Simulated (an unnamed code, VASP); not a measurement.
**One calculation of TaBe, two programs**

```
Ta Be
1.0
     2.99293    0.00000    0.00000
     0.00000    2.99293    0.00000
     0.00000    0.00000    2.99293
Ta Be
1 1
Direct
  0.00000 0.00000 0.00000
  0.50000 0.50000 0.50000
```

Alike in both runs: functional PBE; k mesh 18 × 18 × 18; occupations gaussian, width 0.1 eV; no spin polarisation.

The unnamed code relaxed the structure, and its values are those at the end. VASP's run is a single point on that final structure, the one shown.

|  | VASP | unnamed code |
| --- | --- | --- |
| version | VASP 6.6.1 | unnamed code |
| potentials or method | VASP PAW PBE potentials, release 64 (Ta_pv, Be) | scalar-relativistic, plane waves, PAW |
| plane-wave cutoff (eV) | 520 | 420 |
| valence electrons in the cell | 13 | 15 |

|  | VASP | unnamed code | unnamed code less VASP |
| --- | --- | --- | --- |
| gap on the k mesh at the Fermi level (eV) | none | none | - |
| pressure (GPa) | 0.1 | 0.0 | -0.12 |

A gap of «none» marks a metal or a gap that the smearing closes. With one functional, cell and mesh, what is left measures potentials, basis and numerics. VASP's potentials hold 13 valence electrons a cell and the unnamed code's 15, so a difference there can come from the potentials and not from the codes.

Spin-orbit coupling is off throughout.

Run times:

- unnamed code: 16 s of wall time on 1 thread of an Arm Neoverse V2, started by `dft run input.yaml --threads 1 --pin off --max-ram 2560MiB --backend cpu --events-out ev --progress --plain --runs-dir out`.

Each run was timed once on a host shared with other jobs, which can slow it. The unnamed code's time covers its whole relaxation, of 4 steps. The unnamed code was a development build. These times show the scale of the cost.
